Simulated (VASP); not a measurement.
# Al14GeN16 (a cell with a defect) in VASP: notebook

Al14GeN16 (a cell with a defect) is run at these levels: PBE; tasks: single point.

Program: VASP 6.6.1. These are calculated values, not measurements. Logs are shortened: lines on timing, memory, paths and dates and some standing lists are left out, and cuts for length are marked.

### 1 The cell of the first run

The cell holds a defect, 31 atoms: a = 6.260 Å, b = 6.260 Å, c = 10.035 Å, α = 90.00°, β = 90.00°, γ = 120.00°.

### 2 Single point, PBE

INCAR reads:

```
ALGO = Normal ; EDIFF = 1E-6
ENCUT = 520 ; GGA = PE
GGA_COMPAT = False ; ISIF = 2
ISMEAR = -1 ; LASPH = True
LCHARG = False ; LREAL = Auto
LWAVE = False ; NBANDS = 89
NELM = 120 ; PREC = Accurate
SIGMA = 0.01
```

KPOINTS reads:

```
k-points
0
Gamma
  1 1 1
```

POSCAR reads:

```
Al14GeN16
1.0
    6.2595139128      0.0000000578      0.0000000000
   -3.1297570064      5.4208980350      0.0000000000
    0.0000000000      0.0000000000     10.0348065929
Ge N Al
1 16 14
Direct
    0.3277662494      0.1726605461      0.2591385226
    0.3167618903      0.1838077184      0.4400895436
    0.1613820636      0.3383913622      0.1939119819
    0.3314684340      0.1684960323      0.9427831195
    0.1667823161      0.3337643389      0.7039872880
    0.4278165074      0.7998284999      0.4253043259
    0.1681984594      0.8378704852      0.1890229475
    0.3334834153      0.6729559573      0.9430859302
    0.1726357399      0.8344960922      0.6905000931
    0.6996764654      0.0718180296      0.4247135244
    0.6626789116      0.3328942075      0.1889959134
    0.8267796959      0.1664003273      0.9430754366
    0.6655946216      0.3270254689      0.6904236355
    0.8474080776      0.6530456854      0.4398182059
    0.6734836524      0.8268685342      0.1826582027
    0.8346056413      0.6653257140      0.9404048131
    0.6730012010      0.8268608302      0.6982590049
    0.3288120789      0.1714731976      0.7494357651
    0.1640592606      0.3358798245      0.9920065415
    0.3485085549      0.6823156830      0.2472120611
    0.1819860764      0.8586914167      0.5032235095
    0.3308006518      0.6595842091      0.7493624642
    0.1683460403      0.8369779073      0.9974320301
    0.8177706517      0.1518540329      0.2469599114
    0.6418611899      0.3182701962      0.5030597652
    0.8407289006      0.1693334420      0.7494293796
    0.6630944161      0.3318441788      0.9974109152
    0.8343012202      0.6665128137      0.2509186634
    0.6893451907      0.8110568754      0.5155911340
    0.8394487847      0.6605352112      0.7523301664
    0.6681528716      0.8318018409      0.9947359033
```

Potentials or basis: VASP PAW PBE potentials, release 64 (Ge_d, N, Al).

Command:

```
$ cat potpaw_PBE.64/Ge_d/POTCAR potpaw_PBE.64/N/POTCAR potpaw_PBE.64/Al/POTCAR > POTCAR
$ mpirun -np 1 vasp_gam > vasp.out
```

OUTCAR:

```text
EDIFF = 1E-6
   ENCUT = 520
   GGA = PE
   ISIF = 2
   ISMEAR = -1
   LASPH = True
   LREAL = Auto
   NELM = 120
   PREC = Accurate

 ion  position               nearest neighbor table
   1  0.328  0.173  0.259-   2 1.82   3 1.92   7 1.95  11 1.95  25 2.98  21 2.98  20 3.13  28 3.13
                            24 3.13  28 3.13  24 3.14  20 3.14
   2  0.317  0.184  0.440-   1 1.82  25 1.88  21 1.88
   3  0.161  0.338  0.194-   1 1.92  24 1.94  20 1.94  19 2.03
   4  0.331  0.168  0.943-  23 1.88  27 1.88  19 1.88  18 1.94
   5  0.167  0.334  0.704-  18 1.82  22 1.82  26 1.83
   6  0.428  0.800  0.425-  10 1.70  29 1.84  20 1.90  21 1.92
   7  0.168  0.838  0.189-  20 1.91  28 1.91  23 1.92   1 1.95
   8  0.333  0.673  0.943-  23 1.87  31 1.89  19 1.89  22 1.95
   9  0.173  0.834  0.691-  21 1.88  22 1.90  30 1.91  18 1.92
  10  0.700  0.072  0.425-   6 1.70  29 1.84  24 1.90  25 1.92
  11  0.663  0.333  0.189-  28 1.91  24 1.91  27 1.92   1 1.95
  12  0.827  0.166  0.943-  27 1.87  31 1.89  19 1.89  26 1.94
  13  0.666  0.327  0.690-  25 1.88  26 1.90  30 1.91  18 1.92
  14  0.847  0.653  0.440-  29 1.87  28 1.90  21 1.94  25 1.94
  15  0.673  0.827  0.183-  28 1.87  24 1.88  20 1.88  31 1.89
  16  0.835  0.665  0.940-  31 1.89  30 1.89  27 1.90  23 1.90
  17  0.673  0.827  0.698-  29 1.84  30 1.88  22 1.92  26 1.93
  18  0.329  0.171  0.749-   5 1.82  13 1.92   9 1.92   4 1.94  21 3.00  25 3.00  19 3.02  26 3.05
                            22 3.05  27 3.08  23 3.08  30 3.13  30 3.13  22 3.21  26 3.21
  19  0.164  0.336  0.992-   4 1.88   8 1.89  12 1.89   3 2.03  26 3.00  22 3.00  18 3.02  27 3.12
                            23 3.12  31 3.13  31 3.13  23 3.14  27 3.14  24 3.17  20 3.18
  20  0.349  0.682  0.247-  15 1.88   6 1.90   7 1.91   3 1.94  24 2.94  31 3.07  28 3.09  23 3.10
                             1 3.13   1 3.14  28 3.17  21 3.17  19 3.18  29 3.28  24 3.32
  21  0.182  0.859  0.503-   2 1.88   9 1.88   6 1.92  14 1.94  25 2.88  29 2.95   1 2.98  18 3.00
                            22 3.11  30 3.12  28 3.16  20 3.17  29 3.34
  22  0.331  0.660  0.749-   5 1.82   9 1.90  17 1.92   8 1.95  19 3.00  18 3.05  29 3.05  31 3.07
                            26 3.07  30 3.08  23 3.10  21 3.11  30 3.18  26 3.19  18 3.21
  23  0.168  0.837  0.997-   8 1.87   4 1.88  16 1.90   7 1.92  30 3.04  18 3.08  20 3.10  22 3.10
                            27 3.10  31 3.12  28 3.12  19 3.12  19 3.14  31 3.14  27 3.16
  24  0.818  0.152  0.247-  15 1.88  10 1.90  11 1.91   3 1.94  20 2.94  31 3.07  28 3.09  27 3.09
                             1 3.13   1 3.14  25 3.17  28 3.17  19 3.17  29 3.28  20 3.32
  25  0.642  0.318  0.503-   2 1.88  13 1.88  10 1.92  14 1.94  21 2.88  29 2.95   1 2.98  18 3.00
                            26 3.11  30 3.12  28 3.16  24 3.17  29 3.34
  26  0.841  0.169  0.749-   5 1.83  13 1.90  17 1.93  12 1.94  19 3.00  18 3.05  29 3.05  31 3.07
                            22 3.07  30 3.08  27 3.10  25 3.11  30 3.18  22 3.19  18 3.21
  27  0.663  0.332  0.997-  12 1.87   4 1.88  16 1.90  11 1.92  30 3.04  18 3.08  24 3.09  23 3.10
                            26 3.10  31 3.11  19 3.12  28 3.12  19 3.14  31 3.15  23 3.16
  28  0.834  0.667  0.251-  15 1.87  14 1.90  11 1.91   7 1.91  29 3.08  24 3.09  20 3.09  23 3.12
                            27 3.12   1 3.13   1 3.13  31 3.14  21 3.16  25 3.16  20 3.17  24 3.17
  29  0.689  0.811  0.516-  17 1.84   6 1.84  10 1.84  14 1.87  30 2.88  21 2.95  25 2.95  26 3.05
                            22 3.05  28 3.08  20 3.28  24 3.28  25 3.34  21 3.34
  30  0.839  0.661  0.752-  17 1.88  16 1.89   9 1.91  13 1.91  29 2.88  27 3.04  23 3.04  31 3.06
                            22 3.08  26 3.08  21 3.12  25 3.12  18 3.13  18 3.13  26 3.18  22 3.18
  31  0.668  0.832  0.995-  16 1.89  15 1.89  12 1.89   8 1.89  30 3.06  22 3.07  26 3.07  24 3.07
                            20 3.07  27 3.11  23 3.12  19 3.13  19 3.13  28 3.14  23 3.14  27 3.15

  LATTYP: Found a hexagonal cell.
 ALAT       =     6.2595139128
 C/A-ratio  =     1.6031287306

  Lattice vectors:

 A1 = (   6.2595139128,   0.0000000578,   0.0000000000)
 A2 = (  -3.1297570064,   5.4208980350,   0.0000000000)
 A3 = (   0.0000000000,   0.0000000000,  10.0348065929)

Analysis of symmetry for initial positions (statically):
=====================================================================
 Subroutine PRICEL returns:
 Original cell was already a primitive cell.

 Routine SETGRP: Setting up the symmetry group for a
 hexagonal supercell.

 Subroutine GETGRP returns: Found  1 space group operations
 (whereof  1 operations were pure point group operations)
 out of a pool of 24 trial point group operations.

The static configuration has the point symmetry C_1 .

Analysis of symmetry for dynamics (positions and initial velocities):
=====================================================================
 Subroutine PRICEL returns:
 Original cell was already a primitive cell.

 Routine SETGRP: Setting up the symmetry group for a
 hexagonal supercell.

 Subroutine GETGRP returns: Found  1 space group operations
 (whereof  1 operations were pure point group operations)
[... 100 lines left out ...]
     0.159756813  0.092235641  0.000000000     1.000000000 -0.000000000  0.000000000
    -0.000000002  0.184471279  0.000000000     0.000000000  1.000000000  0.000000000
     0.000000000  0.000000000  0.099653141     0.000000000  0.000000000  1.000000000

  Length of vectors
     0.184471279  0.184471279  0.099653141

  Shift w.r.t. Gamma in fractional coordinates (k-lattice)
     0.000000000  0.000000000  0.000000000

 Subroutine IBZKPT returns following result:
 ===========================================

 Found      1 irreducible k-points:

 Following reciprocal coordinates:
            Coordinates               Weight
  0.000000  0.000000  0.000000      1.000000
   k-points           NKPTS =      1   k-points in BZ     NKDIM =      1   number of bands    NBANDS=     89
   number of dos      NEDOS =    301   number of ions     NIONS =     31
   total plane-waves  NPLWV = 184320
   dimension x,y,z NGX =    48 NGY =   48 NGZ =   80
   dimension x,y,z NGXF=    96 NGYF=   96 NGZF=  160
   ions per type =               1  16  14
   NGX,Y,Z   is equivalent  to a cutoff of  12.75, 12.75, 13.25 a.u.
   NGXF,Y,Z  is equivalent  to a cutoff of  25.50, 25.50, 26.51 a.u.
 SYSTEM =  unknown system
   PREC   = accura    normal or accurate (medium, high low for compatibility)
   ISTART =      0    job   : 0-new  1-cont  2-samecut
   ICHARG =      2    charge: 1-file 2-atom 10-const
   ISPIN  =      1    spin polarized calculation?
   LNONCOLLINEAR =      F non collinear calculations
   LSORBIT =      F    spin-orbit coupling
   LASPH  =      T    aspherical Exc in radial PAW
   ENCUT  =  520.0 eV  38.22 Ry    6.18 a.u.  11.64 11.64 18.66*2*pi/ulx,y,z
   NELM   =    120;   NELMIN=  2; NELMDL= -5     # of ELM steps
   EDIFF  = 0.1E-05   stopping-criterion for ELM
   LREAL  =      T    real-space projection
   EDIFFG = 0.1E-04   stopping-criterion for IOM
   NSW    =      0    number of steps for IOM
   IBRION =     -1    ionic relax: 0-MD 1-quasi-New 2-CG
   NFREE  =      0    steps in history (QN), initial steepest desc. (CG)
   ISIF   =      2    stress and relaxation
   ISYM   =      2    0-nonsym 1-usesym 2-fastsym
   POTIM  = 0.5000    time-step for ionic-motion
   TEBEG  =    0.0;   TEEND  =   0.0 temperature during run
   PSTRESS=    0.0 pullay stress
   NELECT =     136.0000    total number of electrons
   NUPDOWN=      -1.0000    fix difference up-down
   EMIN   =  10.00;   EMAX   =-10.00  energy-range for DOS
   EFERMI =   0.00;   METHOD = LEGACY
   ISMEAR =    -1;   SIGMA  =   0.01  broadening in eV -4-tet -1-fermi 0-gaus
   EFERMI_NEDOS =   21; number of points for ismear=-14 and -15
   IALGO  =     38    algorithm
   IMIX   =      4    mixing-type and parameters
     AMIX     =   0.40;   BMIX     =  1.00
     AMIX_MAG =   1.60;   BMIX_MAG =  1.00
  volume/ion in A,a.u.               =      10.98        74.12
  Fermi-wavevector in a.u.,A,eV,Ry     =   1.205630  2.278311 19.776675  1.453545
  Thomas-Fermi vector in A             =   2.341321
   LORBIT       =      0    0 simple, 1 ext, 2 COOP (PROOUT), +10 PAW based schemes
   GGA     = PE    functional components
   LHFCALC =     F    Hartree Fock is set to
   AEXX    =    0.0000 exact exchange contribution
   IVDW    =     0    specifies the selected vdW correction
   LEPSILON=     F    determine dielectric tensor
   LRPA    =     F    only Hartree local field effects (RPA)
 non-spin polarized calculation
  energy-cutoff  :      520.00
  volume of cell :      340.50
 maximum number of plane-waves:      4582
 NGX is ok and might be reduce to    48

 number of electron     136.0000009 magnetization

 Free energy of the ion-electron system (eV)
  ---------------------------------------------------
  ext. energy  EPLUGINS =         0.00000000
  ---------------------------------------------------
  free energy    TOTEN  =      -216.57049954 eV

  energy without entropy =     -216.57049954  energy(sigma->0) =     -216.57049954

 E-fermi :   6.8622     XC(G=0): -10.6267

 val. band max:        6.5513354442   @ k =   0.0000   0.0000   0.0000
 cond. band min:       9.0372353609   @ k =   0.0000   0.0000   0.0000
 fundamental gap:      2.4858999167
 Fermi energy:         6.8622128637

 k-point     1 :       0.0000    0.0000    0.0000
  band No.  band energies     occupation
      1     -18.1052      2.00000
      2     -18.0850      2.00000
      3     -18.0821      2.00000
      4     -18.0164      2.00000
      5     -17.9819      2.00000
      6     -10.6190      2.00000
[... 72 lines left out ...]
     79      11.4081      0.00000
     80      11.5348      0.00000
 [bands above 80 left out]

------------------------ aborting loop because EDIFF is reached ----------------------------------------

  FORCE on cell =-STRESS in cart. coord.  units (eV):
  Direction    XX          YY          ZZ          XY          YZ          ZX
  --------------------------------------------------------------------------------------
  -------------------------------------------------------------------------------------
  Total       12.7058100      6.3002127     -4.6337809     -5.5538115     -1.0306042      1.8371395
  in kB       59.7849791     29.6445550    -21.8034503    -26.1324939     -4.8493289      8.6443406
  external PRESSURE =      22.5420279 kB  Pullay stress =       0.0000000 kB

 VOLUME and BASIS-vectors are now :
 -----------------------------------------------------------------------------
  energy-cutoff  :      520.00
  volume of cell :      340.50
      direct lattice vectors                 reciprocal lattice vectors
     6.259513913  0.000000058  0.000000000     0.159756813  0.092235641  0.000000000
    -3.129757006  5.420898035  0.000000000    -0.000000002  0.184471279  0.000000000
     0.000000000  0.000000000 10.034806593     0.000000000  0.000000000  0.099653141

 POSITION                                       TOTAL-FORCE (eV/Angst)
 -----------------------------------------------------------------------------------
      1.51127      0.93598      2.60040         0.016111     -0.004953     -0.187458
      1.40750      0.99640      4.41621         0.126691     -0.082139      0.143975
     -0.04891      1.83439      1.94587        -0.089297      0.070162      0.304931
      1.54748      0.91340      9.46065         0.076804     -0.037529      0.325109
     -0.00063      1.80930      7.06438        -0.427958      0.218202      1.567970
      0.17465      4.33579      4.26785         0.274071      0.506107      0.064943
[... 23 lines left out ...]
      3.18723      3.58069      7.54949         0.085451     -0.056778     -0.292810
      1.57897      4.50911      9.98198        -0.214637      0.117786     -0.272753
 -----------------------------------------------------------------------------------
    total drift:                               -0.002061      0.001989      0.006565

  FREE ENERGIE OF THE ION-ELECTRON SYSTEM (eV)
  ---------------------------------------------------
  free  energy   TOTEN  =      -216.5704995394 eV

  energy  without entropy=     -216.5704995394  energy(sigma->0) =     -216.57049954
```

Run time: 97 s. Hardware: 1 thread of Intel Xeon 8481C, shared host; peak memory 0.42 GiB.

Results:

* Free energy: -216.5705 eV
* Pressure: 2.3 GPa
* Largest force: 1.640 eV/Å
* Band gap on the k mesh: 2.49 eV

Forces on the atoms (eV/Å):
```
Ge   0.016 -0.005 -0.187
N    0.127 -0.082  0.144
N   -0.089  0.070  0.305
N    0.077 -0.038  0.325
N   -0.428  0.218  1.568
N    0.274  0.506  0.065
N   -0.123  0.314  0.334
N    0.251 -0.069  0.314
N   -0.102  0.177  0.153
N   -0.293 -0.477  0.139
N   -0.326 -0.082  0.329
N    0.206 -0.172  0.318
N   -0.202  0.027  0.148
N    0.550 -0.318  0.592
N   -0.006 -0.010  0.141
N    0.369 -0.198  0.191
N   -0.004  0.026  0.210
Al   0.005 -0.011 -0.226
Al  -0.060  0.030 -0.474
Al  -0.011 -0.169 -0.763
Al  -0.253 -0.033 -0.218
Al   0.093 -0.285 -0.249
Al  -0.065  0.149 -0.337
Al   0.136  0.089 -0.769
Al  -0.101  0.227 -0.209
Al   0.299  0.057 -0.259
Al  -0.170 -0.023 -0.330
Al   0.118 -0.072 -0.762
Al  -0.158  0.090  0.073
Al   0.085 -0.057 -0.293
Al  -0.215  0.118 -0.273
```

Levels at points of the mesh, in eV from the valence-band top:
| k point | band 64 | band 65 | band 66 | band 67 | band 68 | band 69 | band 70 | band 71 | band 72 | band 73 |
| --- | --- | --- | --- | --- | --- | --- | --- | --- | --- | --- |
| (0.00, 0.00, 0.00) | -1.23 | -0.90 | -0.86 | -0.66 | 0.00 | 2.49 | 2.89 | 3.54 | 4.01 | 4.06 |

Caveat: the k points lie up to 1.16 Å⁻¹ apart.

### 3 Single point, PBE

INCAR reads:

```
SYSTEM = Al14GeN16
  PREC = Accurate
  ENCUT = 520
  EDIFF = 1E-6
  ISMEAR = -1
  SIGMA = 0.01
  LREAL = Auto
  LASPH = .TRUE.
  NELM = 120
  ALGO = Normal
  ISIF = 2
  LWAVE = .FALSE.
  LCHARG = .FALSE.
  GGA = PE
  NBANDS = 89
  NELECT = 138.0
  GGA_COMPAT = .FALSE.
```

KPOINTS reads:

```
regular mesh
0
G
  1 1 1
  0 0 0
```

POSCAR reads:

```
Al14GeN16
1.0
    6.2595139128      0.0000000578      0.0000000000
   -3.1297570064      5.4208980350      0.0000000000
    0.0000000000      0.0000000000     10.0348065929
Ge N Al
1 16 14
Direct
    0.3329685391      0.1686531147      0.2592308188
    0.3373177476      0.1645725523      0.4381392951
    0.1696678269      0.3315734711      0.1825578754
    0.3364124499      0.1649893535      0.9406168214
    0.1682314601      0.3332223568      0.7189727805
    0.3399893700      0.6844123485      0.4382122681
    0.1650291836      0.8312191777      0.1878051867
    0.3352504642      0.6761665583      0.9408404360
    0.1673303439      0.8341525604      0.6893101141
    0.8167929350      0.1610985336      0.4382259728
    0.6704444679      0.3366656807      0.1877718098
    0.8251691385      0.1661304628      0.9407824987
    0.6672331431      0.3339096144      0.6893601610
    0.8318565933      0.6697610818      0.4397589053
    0.6689420767      0.8324872817      0.1877746562
    0.8321239889      0.6691895602      0.9384554780
    0.6677386434      0.8333303504      0.6915776276
    0.3317144308      0.1697723080      0.7452640318
    0.1670875424      0.3341778815      0.9835146030
    0.3352729354      0.6643052946      0.2600080462
    0.1714767437      0.8330748921      0.4964588835
    0.3313186978      0.6636024481      0.7440116090
    0.1676815120      0.8351060580      0.9976106611
    0.8371103010      0.1662272682      0.2600280121
    0.6686426010      0.3300808977      0.4964456267
    0.8378194573      0.1700926323      0.7439105059
    0.6663254645      0.3337309818      0.9975914843
    0.8313848657      0.6703068305      0.2543158048
    0.6618633798      0.8392751873      0.4965762239
    0.8328492372      0.6685675190      0.7459104237
    0.6655464513      0.8358196436      0.9998008149
```

Potentials or basis: VASP PAW PBE potentials, release 64 (Ge_d, N, Al).

Command:

```
$ cat potpaw_PBE.64/Ge_d/POTCAR potpaw_PBE.64/N/POTCAR potpaw_PBE.64/Al/POTCAR > POTCAR
$ mpirun -np 1 vasp_gam > vasp.out
```

It used 94 s of CPU time on 1 thread of Intel Xeon 8481C, on a shared host.

It converged, with:

```
Free energy   : -201.9912 eV
Largest force : 1.495 eV/Å
```

Forces on the atoms (eV/Å):
```
Ge   0.077 -0.045 -0.191
N    0.791 -0.467  0.011
N    0.161 -0.086  0.312
N    0.163 -0.095  0.242
N   -0.255  0.143  1.466
N    0.134  0.737  0.272
N   -0.305  0.229  0.343
N    0.165 -0.197  0.228
N   -0.169  0.125  0.159
N   -0.567 -0.478  0.273
N   -0.352  0.145  0.347
N    0.258 -0.052  0.228
N   -0.192  0.101  0.149
N    0.210 -0.125  0.744
N   -0.024  0.013  0.486
N    0.206 -0.111  0.229
N   -0.194  0.129  0.050
Al   0.109 -0.067 -0.141
Al  -0.086  0.054 -0.414
Al   0.147  0.202 -0.591
Al   0.000  0.096 -0.320
Al   0.132 -0.112 -0.243
Al  -0.019  0.181 -0.323
Al  -0.098 -0.238 -0.594
Al  -0.085 -0.045 -0.312
Al   0.166 -0.076 -0.238
Al  -0.164 -0.075 -0.322
Al   0.102 -0.062 -0.766
Al  -0.227  0.131 -0.362
Al   0.116 -0.072 -0.362
Al  -0.200  0.116 -0.360
```

Levels at points of the mesh, in eV from the Fermi level:
| k point | band 65 | band 66 | band 67 | band 68 | band 69 | band 70 | band 71 | band 72 | band 73 | band 74 |
| --- | --- | --- | --- | --- | --- | --- | --- | --- | --- | --- |
| (0.00, 0.00, 0.00) | -2.39 | -2.35 | -1.68 | -0.63 | -0.26 | 0.99 | 2.08 | 2.46 | 2.67 | 2.75 |

Caveat: the k points lie up to 1.16 Å⁻¹ apart, too coarse for converged energies, forces and pressures; the cell carries a net charge on a neutralising background, which shifts energy and pressure; the cell is charged against a uniform background, so pressure and absolute levels hang on convention.

(Continued in part 2 of 2.)
